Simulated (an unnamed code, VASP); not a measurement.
LiNbO3: VASP beside the unnamed code

```
Li Nb O
1.0
     2.53402    1.46302    4.56561
    -2.53402    1.46302    4.56561
     0.00000   -2.92603    4.56561
Li Nb O
2 2 6
Direct
  0.28310 0.28310 0.28310
  0.78310 0.78310 0.78310
  0.99997 0.99997 0.99997
  0.49997 0.49997 0.49997
  0.10189 0.37019 0.71667
  0.71667 0.10189 0.37019
  0.37019 0.71667 0.10189
  0.21667 0.87019 0.60189
  0.87019 0.60189 0.21667
  0.60189 0.21667 0.87019
```

Alike in both runs: functional r2SCAN; k mesh 6 × 6 × 6; occupations fermi-dirac, width 0.02 eV; no spin polarisation.

The unnamed code relaxed the structure, and its values are those at the end. VASP's run is a single point on that final structure, the one shown.

|  | VASP | unnamed code |
| --- | --- | --- |
| version | VASP 6.6.1 | unnamed code |
| potentials or method | VASP PAW PBE potentials, release 64 (Li_sv, Nb_sv, O) | PAW plane waves |
| plane-wave cutoff (eV) | 520 | 500 |
| valence electrons in the cell | 68 | 68 |

VASP gave:

```
gap on the k mesh at the Fermi level (eV) : 4.08
rms of the force components (eV/Å)        : 0.020
```

Problem. Which values does the unnamed code return?

Solution. gap on the k mesh at the Fermi level (eV): 4.09; rms of the force components (eV/Å): 0.005.

VASP's potentials were made for PBE, not for r2SCAN. With one functional, cell and mesh, what is left measures potentials, basis and numerics. The unnamed code's warnings: stress scf threshold loose.

Noted on VASP's run: the cutoff is under 1.25 times that of the potentials, so the pressure is a little rough.

How long it took:

- unnamed code: 20 s of wall time on 4 threads of an AMD EPYC 9R45 (Zen 5), started by `dft run input.yaml --threads 4 --pin off --max-ram 10240MiB --backend cpu --events-out ev --progress --plain --runs-dir out`.

Each run was timed once on a host shared with other jobs, which can slow it. The unnamed code's time covers its whole relaxation, of 6 steps. The unnamed code was a development build.
